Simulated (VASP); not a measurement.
# As in VASP: single point with PBE+D3(BJ)

Aim: the single point of As with PBE+D3(BJ).

Program: VASP 6.6.1. These are calculated values, not measurements. Logs are shortened: lines on timing, memory, paths and dates and some standing lists are left out, and cuts for length are marked.

### 1 The cell of the first run

The cell holds a slab with vacuum, 6 atoms: a = 6.349 Å, b = 6.349 Å, c = 23.307 Å, α = 90.00°, β = 90.00°, γ = 120.00°.

### 2 Single point, PBE+D3(BJ)

INCAR reads:

```
SYSTEM = As
PREC = Accurate ; ENCUT = 400
EDIFF = 1E-6 ; ISMEAR = 0
SIGMA = 0.04 ; LREAL = .FALSE.
LASPH = .TRUE. ; NELM = 120
ALGO = Normal ; ISIF = 2
LWAVE = .FALSE. ; LCHARG = .TRUE.
LDIPOL = .TRUE. ; IDIPOL = 3
DIPOL = 0.5 0.5 0.643 ; GGA = PE
IVDW = 12 ; LELF = .TRUE.
LVHAR = .TRUE. ; LVACPOTAV = .TRUE.
NBANDS = 24 ; GGA_COMPAT = .FALSE.
NELMDL = -8
```

KPOINTS reads:

```
regular mesh
0
G
  6 6 1
  0 0 0
```

POSCAR reads:

```
As
1.0
    6.3486193885      0.0000000000      0.0000000000
   -3.1743096942      5.4980656694      0.0000000000
    0.0000000000      0.0000000000     23.3067976068
As
6
Direct
    0.5000000000      0.0000000000      0.6084127052
    0.1666666667      0.3333333333      0.6084336504
    0.8333333333      0.6666666667      0.6218273202
    0.1883999774      0.6683078546      0.6736565544
    0.8316921454      0.0200921228      0.6736565544
    0.4799078772      0.3116000226      0.6736565544
```

Potentials or basis: VASP PAW PBE potentials, release 64 (As).

Run with:

```bash
> cat potpaw_PBE.64/As/POTCAR > POTCAR
> mpirun -np 1 vasp_std > vasp.out
```

OUTCAR:

```text
SYSTEM = As
   PREC = Accurate
   ENCUT = 400
   EDIFF = 1E-6
   ISMEAR = 0
   LREAL = .FALSE.
   LASPH = .TRUE.
   NELM = 120
   ISIF = 2
   GGA = PE
   IVDW = 12
   NELMDL = -8
 IVDW          = 12

 ion  position               nearest neighbor table
   1  0.500  0.000  0.608-   6 2.55   5 2.55   4 2.55
   2  0.167  0.333  0.608-   6 2.56   5 2.56   4 2.56
   3  0.833  0.667  0.622-   5 2.55   6 2.55   4 2.55
   4  0.188  0.668  0.674-   1 2.55   3 2.55   2 2.56
   5  0.832  0.020  0.674-   1 2.55   3 2.55   2 2.56
   6  0.480  0.312  0.674-   1 2.55   3 2.55   2 2.56

  LATTYP: Found a hexagonal cell.
 ALAT       =     6.3486193885
 C/A-ratio  =     3.6711600083

  Lattice vectors:

 A1 = (   6.3486193885,   0.0000000000,   0.0000000000)
 A2 = (  -3.1743096942,   5.4980656694,   0.0000000000)
 A3 = (   0.0000000000,   0.0000000000,  23.3067976068)

Analysis of symmetry for initial positions (statically):
=====================================================================
 Subroutine PRICEL returns:
 Original cell was already a primitive cell.

 Routine SETGRP: Setting up the symmetry group for a
 hexagonal supercell.

 Subroutine GETGRP returns: Found  3 space group operations
 (whereof  1 operations were pure point group operations)
 out of a pool of 24 trial point group operations.

The static configuration has the point symmetry C_1 .
 The point group associated with its full space group is C_3 .

Analysis of symmetry for dynamics (positions and initial velocities):
=====================================================================
 Subroutine PRICEL returns:
 Original cell was already a primitive cell.

 Routine SETGRP: Setting up the symmetry group for a
 hexagonal supercell.

 Subroutine GETGRP returns: Found  3 space group operations
 (whereof  1 operations were pure point group operations)
 out of a pool of 24 trial point group operations.

The dynamic configuration has the point symmetry C_1 .
 The point group associated with its full space group is C_3 .

 Subroutine INISYM returns: Found  3 space group operations
 (whereof  1 operations are pure point group operations),
 and found     1 'primitive' translations

----------------------------------------------------------------------------------------

                                     Primitive cell

  volume of cell :     813.5267

  direct lattice vectors                    reciprocal lattice vectors
     6.348619389  0.000000000  0.000000000     0.157514562  0.090941075  0.000000000
    -3.174309694  5.498065669  0.000000000     0.000000000  0.181882149  0.000000000
     0.000000000  0.000000000 23.306797607     0.000000000  0.000000000  0.042905937

  length of vectors
     6.348619389  6.348619388 23.306797607     0.181882149  0.181882149  0.042905937

  position of ions in fractional coordinates (direct lattice)
     0.500000000  0.000000000  0.608412705
     0.166666667  0.333333333  0.608433650
     0.833333333  0.666666667  0.621827320
     0.188399977  0.668307855  0.673656554
     0.831692145  0.020092123  0.673656554
     0.479907877  0.311600023  0.673656554

  ion indices of the primitive-cell ions
   primitive index   ion index
                 1           1
                 2           2
                 3           3
                 4           4
                 5           5
                 6           6

----------------------------------------------------------------------------------------

 KPOINTS: regular mesh

Automatic generation of k-mesh.
 Grid dimensions read from file:
 generate k-points for:    6    6    1

 Generating k-lattice:

  Cartesian coordinates                     Fractional coordinates (reciprocal lattice)
     0.026252427  0.015156846  0.000000000     0.166666667  0.000000000  0.000000000
     0.000000000  0.030313692  0.000000000     0.000000000  0.166666667  0.000000000
     0.000000000  0.000000000  0.042905937     0.000000000  0.000000000  1.000000000

  Length of vectors
     0.030313692  0.030313692  0.042905937

  Shift w.r.t. Gamma in fractional coordinates (k-lattice)
     0.000000000  0.000000000  0.000000000

 Subroutine IBZKPT returns following result:
 ===========================================

 Found      8 irreducible k-points:

 Following reciprocal coordinates:
            Coordinates               Weight
  0.000000  0.000000  0.000000      1.000000
  0.166667  0.000000  0.000000      6.000000
  0.333333 -0.000000  0.000000      6.000000
  0.500000  0.000000  0.000000      3.000000
  0.166667  0.166667  0.000000      6.000000
  0.333333  0.166667  0.000000      6.000000
 -0.333333  0.500000  0.000000      6.000000
  0.333333  0.333333  0.000000      2.000000
   k-points           NKPTS =      8   k-points in BZ     NKDIM =      8   number of bands    NBANDS=     24
   number of dos      NEDOS =    301   number of ions     NIONS =      6
   total plane-waves  NPLWV = 282240
   dimension x,y,z NGX =    42 NGY =   42 NGZ =  160
   dimension x,y,z NGXF=    84 NGYF=   84 NGZF=  320
   ions per type =               6
   NGX,Y,Z   is equivalent  to a cutoff of  11.00, 11.00, 11.41 a.u.
   NGXF,Y,Z  is equivalent  to a cutoff of  22.00, 22.00, 22.83 a.u.
 SYSTEM =  As
   PREC   = accura    normal or accurate (medium, high low for compatibility)
   ISTART =      0    job   : 0-new  1-cont  2-samecut
   ICHARG =      2    charge: 1-file 2-atom 10-const
   ISPIN  =      1    spin polarized calculation?
   LNONCOLLINEAR =      F non collinear calculations
   LSORBIT =      F    spin-orbit coupling
   LASPH  =      T    aspherical Exc in radial PAW
   ENCUT  =  400.0 eV  29.40 Ry    5.42 a.u.  10.35 10.35 38.01*2*pi/ulx,y,z
   NELM   =    120;   NELMIN=  2; NELMDL= -8     # of ELM steps
   EDIFF  = 0.1E-05   stopping-criterion for ELM
   LREAL  =      F    real-space projection
   EDIFFG = 0.1E-04   stopping-criterion for IOM
   NSW    =      0    number of steps for IOM
   IBRION =     -1    ionic relax: 0-MD 1-quasi-New 2-CG
   NFREE  =      0    steps in history (QN), initial steepest desc. (CG)
   ISIF   =      2    stress and relaxation
   ISYM   =      2    0-nonsym 1-usesym 2-fastsym
   POTIM  = 0.5000    time-step for ionic-motion
   TEBEG  =    0.0;   TEEND  =   0.0 temperature during run
   PSTRESS=    0.0 pullay stress
   NELECT =      30.0000    total number of electrons
   NUPDOWN=      -1.0000    fix difference up-down
   EMIN   =  10.00;   EMAX   =-10.00  energy-range for DOS
   EFERMI =   0.00;   METHOD = LEGACY
   ISMEAR =     0;   SIGMA  =   0.04  broadening in eV -4-tet -1-fermi 0-gaus
   EFERMI_NEDOS =   21; number of points for ismear=-14 and -15
   IALGO  =     38    algorithm
   IMIX   =      4    mixing-type and parameters
     AMIX     =   0.40;   BMIX     =  1.00
     AMIX_MAG =   1.60;   BMIX_MAG =  1.00
  volume/ion in A,a.u.               =     135.59       914.99
  Fermi-wavevector in a.u.,A,eV,Ry     =   0.544910  1.029730  4.039933  0.296927
  Thomas-Fermi vector in A             =   1.574042
   LORBIT       =      0    0 simple, 1 ext, 2 COOP (PROOUT), +10 PAW based schemes
   GGA     = PE    functional components
   LHFCALC =     F    Hartree Fock is set to
   AEXX    =    0.0000 exact exchange contribution
   IVDW    =    12    specifies the selected vdW correction
   LEPSILON=     F    determine dielectric tensor
   LRPA    =     F    only Hartree local field effects (RPA)
 non-spin polarized calculation
 Gauss-broadening in eV      SIGMA  =   0.04
  energy-cutoff  :      400.00
  volume of cell :      813.53
 maximum number of plane-waves:     14808
 NGX is ok and might be reduce to    42

 dipolmoment           0.000000      0.000000     -0.000000 electrons x Angstroem

 number of electron      29.9999992 magnetization

 dipolmoment           0.000000      0.000000      0.000708 electrons x Angstroem

 Free energy of the ion-electron system (eV)
  ---------------------------------------------------
  ext. energy  EPLUGINS =         0.00000000
  ---------------------------------------------------
  free energy    TOTEN  =       -27.84301783 eV

  energy without entropy =      -27.84301783  energy(sigma->0) =      -27.84301783

 E-fermi :  -3.5457     XC(G=0):  -2.2200

 val. band max:       -3.7554474017   @ k =   0.0000   0.0000   0.0000
 cond. band min:      -2.2273375145   @ k =   0.3333   0.3333   0.0000
 fundamental gap:      1.5281098872
 Fermi energy:        -3.5457192961

 k-point     1 :       0.0000    0.0000    0.0000
  band No.  band energies     occupation
      1     -16.8754      2.00000
      2     -13.6082      2.00000
      3     -13.5572      2.00000
      4     -13.5572      2.00000
      5     -13.5210      2.00000
      6     -10.9926      2.00000
[... 16 lines left out ...]
     23       0.5904      0.00000
     24       0.7306      0.00000

 k-point     2 :       0.1667    0.0000    0.0000
  band No.  band energies     occupation
      1     -16.7596      2.00000
      2     -14.3261      2.00000
      3     -14.1163      2.00000
      4     -13.0469      2.00000
      5     -12.8275      2.00000
      6     -10.9884      2.00000
[... 16 lines left out ...]
     23       0.3989      0.00000
     24       0.7808      0.00000

 k-point     3 :       0.3333   -0.0000    0.0000
  band No.  band energies     occupation
      1     -16.4180      2.00000
      2     -15.1351      2.00000
      3     -14.4712      2.00000
      4     -12.8188      2.00000
      5     -12.0341      2.00000
      6     -11.0448      2.00000
[... 16 lines left out ...]
     23       0.5940      0.00000
     24       0.7793      0.00000

 k-point     4 :       0.5000    0.0000    0.0000
  band No.  band energies     occupation
      1     -15.9285      2.00000
      2     -15.7949      2.00000
      3     -14.5906      2.00000
      4     -12.7644      2.00000
      5     -11.4732      2.00000
      6     -11.2674      2.00000
[... 16 lines left out ...]
     23       0.5994      0.00000
     24       0.9079      0.00000

 k-point     5 :       0.1667    0.1667    0.0000
  band No.  band energies     occupation
      1     -16.5309      2.00000
      2     -14.7522      2.00000
      3     -14.6416      2.00000
      4     -12.5192      2.00000
      5     -12.5045      2.00000
      6     -11.0173      2.00000
[... 16 lines left out ...]
     23       0.4224      0.00000
     24       0.5104      0.00000

 k-point     6 :       0.3333    0.1667    0.0000
  band No.  band energies     occupation
      1     -16.0884      2.00000
      2     -15.4438      2.00000
      3     -14.9034      2.00000
      4     -12.3887      2.00000
      5     -11.7803      2.00000
      6     -11.2158      2.00000
[... 16 lines left out ...]
     23       0.4553      0.00000
     24       0.8071      0.00000

 k-point     7 :      -0.3333    0.5000    0.0000
  band No.  band energies     occupation
      1     -16.0884      2.00000
      2     -15.4438      2.00000
      3     -14.9034      2.00000
      4     -12.3887      2.00000
      5     -11.7803      2.00000
      6     -11.2158      2.00000
[... 16 lines left out ...]
     23       0.4599      0.00000
     24       0.8059      0.00000

 k-point     8 :       0.3333    0.3333    0.0000
  band No.  band energies     occupation
      1     -15.6447      2.00000
      2     -15.5850      2.00000
      3     -15.4226      2.00000
      4     -11.7599      2.00000
      5     -11.7350      2.00000
      6     -11.6131      2.00000
[... 16 lines left out ...]
     23       0.8007      0.00000
     24       0.8060      0.00000

------------------------ aborting loop because EDIFF is reached ----------------------------------------

 Edisp (eV)   -1.20044

 E8    (eV) :    -0.5451

  FORCE on cell =-STRESS in cart. coord.  units (eV):
  Direction    XX          YY          ZZ          XY          YZ          ZX
  --------------------------------------------------------------------------------------
  -------------------------------------------------------------------------------------
  Total      -4.06860    -4.06860    -2.40207    -0.00000     0.00000    -0.00000
  in kB      -8.01279    -8.01279    -4.73068    -0.00000     0.00000    -0.00000
  external pressure =       -6.92 kB  Pullay stress =        0.00 kB

 VOLUME and BASIS-vectors are now :
 -----------------------------------------------------------------------------
  energy-cutoff  :      400.00
  volume of cell :      813.53
      direct lattice vectors                 reciprocal lattice vectors
     6.348619389  0.000000000  0.000000000     0.157514562  0.090941075  0.000000000
    -3.174309694  5.498065669  0.000000000     0.000000000  0.181882149  0.000000000
     0.000000000  0.000000000 23.306797607     0.000000000  0.000000000  0.042905937

 POSITION                                       TOTAL-FORCE (eV/Angst)
 -----------------------------------------------------------------------------------
      3.17431      0.00000     14.18015        -0.000000      0.000000      0.709741
      0.00000      1.83269     14.18064        -0.000000      0.000000      0.831563
      3.17431      3.66538     14.49280        -0.000000      0.000000      0.029567
     -0.92534      3.67440     15.70078        -0.141447     -0.062872     -0.523624
      5.21632      0.11047     15.70078         0.125172     -0.091060     -0.523624
      2.05764      1.71320     15.70078         0.016274      0.153932     -0.523624
 -----------------------------------------------------------------------------------
    total drift:                                0.000000     -0.000000      0.000508

  FREE ENERGIE OF THE ION-ELECTRON SYSTEM (eV)
  ---------------------------------------------------
  free  energy   TOTEN  =       -29.0434603289 eV

  energy  without entropy=      -29.0434603289  energy(sigma->0) =      -29.04346033

 vacuum level on the upper side and lower side of the slab         1.554         1.551
```

Wall time 4.4 min (1 thread of Intel Xeon 8481C, shared host); peak memory 0.6 GiB.

What came out:

- Free energy: -29.0435 eV
- Largest force: 0.832 eV/Å
- Band gap on the k mesh: 1.53 eV (least direct gap 1.69 eV)
- Dispersion energy per atom: -0.200 eV

Forces in eV/Å, atoms in the order of the input:
```
As   0.000  0.000  0.710
As   0.000  0.000  0.832
As   0.000  0.000  0.030
As  -0.141 -0.063 -0.524
As   0.125 -0.091 -0.524
As   0.016  0.154 -0.524
```
